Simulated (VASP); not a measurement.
Set up this calculation in VASP 6.6.1, as the native input.

- Task: single point
- Functional: PBE
- Dispersion: D3(BJ)
- Potentials or basis: VASP PAW PBE potentials, release 64 (Br)
- Cutoff: 520 eV
- k mesh: 4 × 8 × 4
- Occupations: gaussian, width 0.02 eV
- Spin: no spin polarisation
- Dipole correction: no
- Further INCAR settings: ALGO = Normal; EDIFF = 1e-07; NBANDS = 38

The structure of Br lies in POSCAR:

```
Br
1.0
    6.9880430143      0.0000000000      0.0000000000
    0.0000000000      4.1514961186      0.0000000000
   -0.5143702882      0.0000000000      8.5728381361
Br
8
Direct
    0.5001171993      0.3496652641      0.1190631247
    0.4998828007      0.8496652641      0.3809368753
    0.4998828007      0.6503347359      0.8809368753
    0.5001171993      0.1503347359      0.6190631247
    0.0001171993      0.8496652641      0.1190631247
   -0.0001171993      0.3496652641      0.3809368753
   -0.0001171993      0.1503347359      0.8809368753
    0.0001171993      0.6503347359      0.6190631247
```

The input as run:

INCAR

```
  PREC = Accurate
  ENCUT = 520
  EDIFF = 1E-7
  ISMEAR = 0
  SIGMA = 0.02
  LREAL = False
  LASPH = True
  NELM = 60
  ALGO = Normal
  ISIF = 2
  LWAVE = False
  LCHARG = False
  GGA = PE
  IVDW = 12
  NBANDS = 38
```

KPOINTS

```
regular mesh
0
Gamma
  4 8 4
```

Potentials or basis: VASP PAW PBE potentials, release 64 (Br).

Command:

```sh
$ cat potpaw_PBE.64/Br/POTCAR > POTCAR
$ mpirun -np 1 vasp_std > vasp.out
```

Results of the run:

```json
{
  "Pressure": "0.0 GPa",
  "Largest force": "0.008 eV/Å",
  "Band gap on the k mesh": "1.33 eV",
  "Dispersion energy per atom": "-0.232 eV"
}
```

It took 5.3 min on 1 thread of Intel(R) Xeon(R) Platinum 8488C (Sapphire Rapids), with other jobs on the host, peak memory 0.51 GiB.
